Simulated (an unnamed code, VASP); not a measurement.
# Two plane-wave programs on TePbBr

```
CELL_PARAMETERS angstrom
4.41385 0.00000 0.00000
0.00000 4.41385 0.00000
0.00000 0.00000 9.16644
ATOMIC_POSITIONS crystal
Pb 0.25000 0.25000 0.16392
Pb 0.75000 0.75000 0.83608
Br 0.25000 0.25000 0.66297
Br 0.75000 0.75000 0.33703
Te 0.75000 0.25000 0.00000
Te 0.25000 0.75000 0.00000
```

Alike in both runs: task single point; functional HSE06; k mesh 3 × 3 × 1; no spin polarisation.

|  | VASP | unnamed code |
| --- | --- | --- |
| version | VASP 6.6.1 | unnamed code |
| potentials or method | VASP PAW PBE potentials, release 64 (Pb_d, Br, Te) | PAW plane waves |
| plane-wave cutoff (eV) | 400 | 420 |
| occupations | fermi-dirac, width 0.1 eV | fermi-dirac |
| valence electrons in the cell | 54 | 74 |

```csv
,VASP,unnamed code,unnamed code less VASP
pressure (GPa),22.7,23.1,+0.39
"traceless stress, the component that is largest in VASP (GPa)",-5.32,-5.26,+0.060
rms of the force components (eV/Å),2.473,2.494,+0.0211
```

Atom by atom the forces differ by 0.021 eV/Å (rms over components). VASP's potentials hold 54 valence electrons a cell and the unnamed code's 74, so a difference there can come from the potentials and not from the codes. The unnamed code's warnings: stress exchange threshold loose, stress scf threshold loose.

The k mesh is coarse, so the values compare programs but aren't converged. Neither program's run includes spin-orbit coupling.
